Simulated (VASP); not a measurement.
# AgBr (Fm-3m) in VASP: further runs

AgBr is run at these levels: PBE; tasks: single point.

All numbers are computed with VASP 6.6.1; they aren't measurements. Logs are shortened: lines on timing, memory, paths and dates and some standing lists are left out, and cuts for length are marked.

## 1. The cell of the first run

The structure is cubic, space group Fm-3m (No. 225). The conventional cell has a = 5.740 Å, b = 5.740 Å, c = 5.740 Å, α = 90.00°, β = 90.00°, γ = 90.00°. Ag (site symmetry m-3m) has 6 Br at 2.87 Å within 3.8 Å. Br (site symmetry m-3m) has 6 Ag at 2.87 Å within 3.8 Å.

## 2. Single point, PBE

INCAR

```
SYSTEM = AgBr
  PREC = Accurate
  ENCUT = 500
  EDIFF = 1E-6
  ISMEAR = 0
  SIGMA = 0.05
  LREAL = .False.
  LASPH = .True.
  NELM = 120
  ALGO = Normal
  ISIF = 2
  LWAVE = .False.
  LCHARG = .False.
  GGA = PE
  NBANDS = 16
  GGA_COMPAT = .False.
```

KPOINTS

```
regular mesh
0
Gamma
  10 10 10
  0 0 0
```

POSCAR

```
AgBr
1.0
    0.0000000000      2.8701500000      2.8701500000
    2.8701500000      0.0000000000      2.8701500000
    2.8701500000      2.8701500000      0.0000000000
Ag Br
1 1
Direct
    0.0000000000      0.0000000000      0.0000000000
    0.5000000000      0.5000000000      0.5000000000
```

Potentials or basis: VASP PAW PBE potentials, release 64 (Ag, Br).

Launch:

```console
> cat potpaw_PBE.64/Ag/POTCAR potpaw_PBE.64/Br/POTCAR > POTCAR
> mpirun -np 1 vasp_std > vasp.out
```

OUTCAR:

```text
SYSTEM = AgBr
   PREC = Accurate
   ENCUT = 500
   EDIFF = 1E-6
   ISMEAR = 0
   LREAL = .False.
   LASPH = .True.
   NELM = 120
   ISIF = 2
   GGA = PE

 ion  position               nearest neighbor table
   1  0.000  0.000  0.000-   2 2.87   2 2.87   2 2.87   2 2.87   2 2.87   2 2.87
   2  0.500  0.500  0.500-   1 2.87   1 2.87   1 2.87   1 2.87   1 2.87   1 2.87

  LATTYP: Found a face centered cubic cell.
 ALAT       =     5.7403000000

  Lattice vectors:

 A1 = (   0.0000000000,   2.8701500000,   2.8701500000)
 A2 = (   2.8701500000,   0.0000000000,   2.8701500000)
 A3 = (   2.8701500000,   2.8701500000,   0.0000000000)

Analysis of symmetry for initial positions (statically):
=====================================================================
 Subroutine PRICEL returns:
 Original cell was already a primitive cell.

 Routine SETGRP: Setting up the symmetry group for a
 face centered cubic supercell.

 Subroutine GETGRP returns: Found 48 space group operations
 (whereof 48 operations were pure point group operations)
 out of a pool of 48 trial point group operations.

The static configuration has the point symmetry O_h .

Analysis of symmetry for dynamics (positions and initial velocities):
=====================================================================
 Subroutine PRICEL returns:
 Original cell was already a primitive cell.

 Routine SETGRP: Setting up the symmetry group for a
 face centered cubic supercell.

 Subroutine GETGRP returns: Found 48 space group operations
 (whereof 48 operations were pure point group operations)
 out of a pool of 48 trial point group operations.

The dynamic configuration has the point symmetry O_h .

 Subroutine INISYM returns: Found 48 space group operations
 (whereof 48 operations are pure point group operations),
 and found     1 'primitive' translations

----------------------------------------------------------------------------------------

                                     Primitive cell

  volume of cell :      47.2872

  direct lattice vectors                    reciprocal lattice vectors
     0.000000000  2.870150000  2.870150000    -0.174206923  0.174206923  0.174206923
     2.870150000  0.000000000  2.870150000     0.174206923 -0.174206923  0.174206923
     2.870150000  2.870150000  0.000000000     0.174206923  0.174206923 -0.174206923

  length of vectors
     4.059005056  4.059005056  4.059005056     0.301735242  0.301735242  0.301735242

  position of ions in fractional coordinates (direct lattice)
     0.000000000  0.000000000  0.000000000
     0.500000000  0.500000000  0.500000000

  ion indices of the primitive-cell ions
   primitive index   ion index
                 1           1
                 2           2

----------------------------------------------------------------------------------------

 KPOINTS: regular mesh

Automatic generation of k-mesh.
 Grid dimensions read from file:
 generate k-points for:   10   10   10

 Generating k-lattice:

  Cartesian coordinates                     Fractional coordinates (reciprocal lattice)
    -0.017420692  0.017420692  0.017420692     0.100000000  0.000000000  0.000000000
     0.017420692 -0.017420692  0.017420692     0.000000000  0.100000000  0.000000000
     0.017420692  0.017420692 -0.017420692     0.000000000  0.000000000  0.100000000

  Length of vectors
     0.030173524  0.030173524  0.030173524

  Shift w.r.t. Gamma in fractional coordinates (k-lattice)
     0.000000000  0.000000000  0.000000000

 Subroutine IBZKPT returns following result:
 ===========================================

 Found     47 irreducible k-points:

 Following reciprocal coordinates:
            Coordinates               Weight
  0.000000  0.000000  0.000000      1.000000
  0.100000  0.000000  0.000000      8.000000
  0.200000  0.000000  0.000000      8.000000
  0.300000  0.000000  0.000000      8.000000
  0.400000  0.000000  0.000000      8.000000
  0.500000  0.000000  0.000000      4.000000
[... 16 lines left out ...]
  0.300000  0.300000  0.000000      6.000000
  0.400000  0.300000  0.000000     24.000000
 [... further k-points ...]
   k-points           NKPTS =     47   k-points in BZ     NKDIM =     47   number of bands    NBANDS=     16
   number of dos      NEDOS =    301   number of ions     NIONS =      2
   total plane-waves  NPLWV =  27000
   dimension x,y,z NGX =    30 NGY =   30 NGZ =   30
   dimension x,y,z NGXF=    60 NGYF=   60 NGZF=   60
   ions per type =               1   1
   NGX,Y,Z   is equivalent  to a cutoff of  12.29, 12.29, 12.29 a.u.
   NGXF,Y,Z  is equivalent  to a cutoff of  24.57, 24.57, 24.57 a.u.
 SYSTEM =  AgBr
   PREC   = accura    normal or accurate (medium, high low for compatibility)
   ISTART =      0    job   : 0-new  1-cont  2-samecut
   ICHARG =      2    charge: 1-file 2-atom 10-const
   ISPIN  =      1    spin polarized calculation?
   LNONCOLLINEAR =      F non collinear calculations
   LSORBIT =      F    spin-orbit coupling
   LASPH  =      T    aspherical Exc in radial PAW
   ENCUT  =  500.0 eV  36.75 Ry    6.06 a.u.   7.40  7.40  7.40*2*pi/ulx,y,z
   NELM   =    120;   NELMIN=  2; NELMDL= -5     # of ELM steps
   EDIFF  = 0.1E-05   stopping-criterion for ELM
   LREAL  =      F    real-space projection
   EDIFFG = 0.1E-04   stopping-criterion for IOM
   NSW    =      0    number of steps for IOM
   IBRION =     -1    ionic relax: 0-MD 1-quasi-New 2-CG
   NFREE  =      0    steps in history (QN), initial steepest desc. (CG)
   ISIF   =      2    stress and relaxation
   ISYM   =      2    0-nonsym 1-usesym 2-fastsym
   POTIM  = 0.5000    time-step for ionic-motion
   TEBEG  =    0.0;   TEEND  =   0.0 temperature during run
   PSTRESS=    0.0 pullay stress
   NELECT =      18.0000    total number of electrons
   NUPDOWN=      -1.0000    fix difference up-down
   EMIN   =  10.00;   EMAX   =-10.00  energy-range for DOS
   EFERMI =   0.00;   METHOD = LEGACY
   ISMEAR =     0;   SIGMA  =   0.05  broadening in eV -4-tet -1-fermi 0-gaus
   EFERMI_NEDOS =   21; number of points for ismear=-14 and -15
   IALGO  =     38    algorithm
   IMIX   =      4    mixing-type and parameters
     AMIX     =   0.40;   BMIX     =  1.00
     AMIX_MAG =   1.60;   BMIX_MAG =  1.00
  volume/ion in A,a.u.               =      23.64       159.55
  Fermi-wavevector in a.u.,A,eV,Ry     =   1.186454  2.242074 19.152570  1.407674
  Thomas-Fermi vector in A             =   2.322627
   LORBIT       =      0    0 simple, 1 ext, 2 COOP (PROOUT), +10 PAW based schemes
   GGA     = PE    functional components
   LHFCALC =     F    Hartree Fock is set to
   AEXX    =    0.0000 exact exchange contribution
   IVDW    =     0    specifies the selected vdW correction
   LEPSILON=     F    determine dielectric tensor
   LRPA    =     F    only Hartree local field effects (RPA)
 non-spin polarized calculation
 Gauss-broadening in eV      SIGMA  =   0.05
  energy-cutoff  :      500.00
  volume of cell :       47.29
 maximum number of plane-waves:      1243
 NGX is ok and might be reduce to    30

 number of electron      18.0000002 magnetization

 Free energy of the ion-electron system (eV)
  ---------------------------------------------------
  ext. energy  EPLUGINS =         0.00000000
  ---------------------------------------------------
  free energy    TOTEN  =        -4.98332972 eV

  energy without entropy =       -4.98332972  energy(sigma->0) =       -4.98332972

 E-fermi :   3.8403     XC(G=0):  -9.8607

 val. band max:        3.6214755854   @ k =   0.5000   0.0000   0.0000
 cond. band min:       4.2928857806   @ k =   0.0000   0.0000   0.0000
 fundamental gap:      0.6714101952
 Fermi energy:         3.8403386275

 k-point     1 :       0.0000    0.0000    0.0000
  band No.  band energies     occupation
      1     -11.4610      2.00000
      2       0.8238      2.00000
      3       0.8238      2.00000
      4       0.8238      2.00000
      5       0.8239      2.00000
      6       0.8239      2.00000
[... 8 lines left out ...]
     15      15.4115      0.00000
     16      15.4115      0.00000

 k-point     2 :       0.1000    0.0000    0.0000
  band No.  band energies     occupation
      1     -11.4216      2.00000
      2       0.5347      2.00000
      3       0.5347      2.00000
      4       0.6156      2.00000
      5       0.8517      2.00000
      6       0.8517      2.00000
[... 8 lines left out ...]
     15      14.6527      0.00000
     16      15.0007      0.00000

 k-point     3 :       0.2000    0.0000    0.0000
  band No.  band energies     occupation
      1     -11.3154      2.00000
      2      -0.1198      2.00000
      3       0.1002      2.00000
      4       0.1002      2.00000
      5       0.9262      2.00000
      6       0.9262      2.00000
[... 8 lines left out ...]
     15      14.6949      0.00000
     16      14.7988      0.00000

 k-point     4 :       0.3000    0.0000    0.0000
  band No.  band energies     occupation
      1     -11.1773      2.00000
      2      -0.9086      2.00000
      3      -0.2540      2.00000
      4      -0.2540      2.00000
      5       1.0208      2.00000
      6       1.0208      2.00000
[... 8 lines left out ...]
     15      15.3597      0.00000
     16      15.3597      0.00000

 k-point     5 :       0.4000    0.0000    0.0000
  band No.  band energies     occupation
      1     -11.0593      2.00000
      2      -1.4560      2.00000
      3      -0.4789      2.00000
      4      -0.4789      2.00000
      5       1.0997      2.00000
      6       1.0997      2.00000
[... 8 lines left out ...]
     15      16.2536      0.00000
     16      16.2536      0.00000

 k-point     6 :       0.5000    0.0000    0.0000
  band No.  band energies     occupation
      1     -11.0125      2.00000
      2      -1.6505      2.00000
      3      -0.5557      2.00000
      4      -0.5557      2.00000
      5       1.1304      2.00000
      6       1.1304      2.00000
[... 8 lines left out ...]
     15      16.8083      0.00000
     16      16.8083      0.00000

 k-point     7 :       0.1000    0.1000    0.0000
  band No.  band energies     occupation
      1     -11.4093      2.00000
      2       0.1865      2.00000
      3       0.7355      2.00000
      4       0.7355      2.00000
      5       0.7974      2.00000
      6       0.8391      2.00000
[... 8 lines left out ...]
     15      15.9715      0.00000
     16      16.2095      0.00000

 k-point     8 :       0.2000    0.1000    0.0000
  band No.  band energies     occupation
      1     -11.3276      2.00000
      2      -0.2840      2.00000
      3       0.4098      2.00000
      4       0.4109      2.00000
      5       0.8417      2.00000
      6       0.9293      2.00000
[... 8 lines left out ...]
     15      15.8452      0.00000
     16      15.9276      0.00000

 k-point     9 :       0.3000    0.1000    0.0000
  band No.  band energies     occupation
      1     -11.2029      2.00000
      2      -0.7873      2.00000
      3      -0.1134      2.00000
      4      -0.0002      2.00000
      5       0.9258      2.00000
      6       1.0336      2.00000
[... 8 lines left out ...]
     15      15.7952      0.00000
     16      16.0825      0.00000
[... 172 lines left out ...]
 k-point    19 :       0.5000    0.2000    0.0000
  band No.  band energies     occupation
      1     -11.0029      2.00000
      2      -1.2133      2.00000
      3      -0.4858      2.00000
      4      -0.3244      2.00000
      5       1.0150      2.00000
      6       1.1588      2.00000
[... 8 lines left out ...]
     15      17.1907      0.00000
     16      18.0817      0.00000

 k-point    20 :      -0.4000    0.2000    0.0000
  band No.  band energies     occupation
      1     -10.9889      2.00000
      2      -1.2914      2.00000
      3      -0.4737      2.00000
      4      -0.4447      2.00000
      5       1.0941      2.00000
      6       1.1263      2.00000
[... 8 lines left out ...]
     15      16.0379      0.00000
     16      17.3777      0.00000

 k-point    21 :      -0.3000    0.2000    0.0000
  band No.  band energies     occupation
      1     -11.0434      2.00000
      2      -1.2176      2.00000
      3      -0.4915      2.00000
      4      -0.1826      2.00000
      5       1.0565      2.00000
      6       1.1131      2.00000
[... 8 lines left out ...]
     15      17.1844      0.00000
     16      17.2809      0.00000

 k-point    22 :      -0.2000    0.2000    0.0000
  band No.  band energies     occupation
      1     -11.1425      2.00000
      2      -0.9657      2.00000
      3      -0.3871      2.00000
      4       0.1117      2.00000
      5       0.9827      2.00000
      6       1.0784      2.00000
[... 8 lines left out ...]
     15      17.0453      0.00000
     16      17.0907      0.00000

 k-point    23 :       0.3000    0.3000    0.0000
  band No.  band energies     occupation
      1     -11.1291      2.00000
      2      -0.9568      2.00000
      3       0.5731      2.00000
      4       0.5731      2.00000
      5       0.6440      2.00000
      6       0.9285      2.00000
[... 8 lines left out ...]
     15      17.5851      0.00000
     16      19.0858      0.00000

 k-point    24 :       0.4000    0.3000    0.0000
  band No.  band energies     occupation
      1     -11.0561      2.00000
      2      -0.9594      2.00000
      3       0.2324      2.00000
      4       0.3182      2.00000
      5       0.7802      2.00000
      6       1.1027      2.00000
[... 8 lines left out ...]
     15      17.9975      0.00000
     16      18.8310      0.00000

 [... further k-points ...]

------------------------ aborting loop because EDIFF is reached ----------------------------------------

  FORCE on cell =-STRESS in cart. coord.  units (eV):
  Direction    XX          YY          ZZ          XY          YZ          ZX
  --------------------------------------------------------------------------------------
  -------------------------------------------------------------------------------------
  Total        0.6735534      0.6735534      0.6735534      0.0000000      0.0000000      0.0000000
  in kB       22.8212196     22.8212196     22.8212196      0.0000000      0.0000000      0.0000000
  external PRESSURE =      22.8212196 kB  Pullay stress =       0.0000000 kB

 VOLUME and BASIS-vectors are now :
 -----------------------------------------------------------------------------
  energy-cutoff  :      500.00
  volume of cell :       47.29
      direct lattice vectors                 reciprocal lattice vectors
     0.000000000  2.870150000  2.870150000    -0.174206923  0.174206923  0.174206923
     2.870150000  0.000000000  2.870150000     0.174206923 -0.174206923  0.174206923
     2.870150000  2.870150000  0.000000000     0.174206923  0.174206923 -0.174206923

 POSITION                                       TOTAL-FORCE (eV/Angst)
 -----------------------------------------------------------------------------------
      0.00000      0.00000      0.00000         0.000000      0.000000      0.000000
      2.87015      2.87015      2.87015        -0.000000     -0.000000     -0.000000
 -----------------------------------------------------------------------------------
    total drift:                               -0.000000      0.000000      0.000000

  FREE ENERGIE OF THE ION-ELECTRON SYSTEM (eV)
  ---------------------------------------------------
  free  energy   TOTEN  =        -4.9833297178 eV

  energy  without entropy=       -4.9833297178  energy(sigma->0) =       -4.98332972
```

Wall time 26 s (1 thread of AMD EPYC 7R43 (Zen 3), shared host); peak memory 0.15 GiB.

Results:

* Free energy: -4.9833 eV
* Pressure: 2.3 GPa
* Band gap on the k mesh: 0.67 eV (least direct gap 2.61 eV)

Caveat: semilocal functionals underestimate gaps, and a narrow one can read as zero.

(Continued in part 2 of 2.)
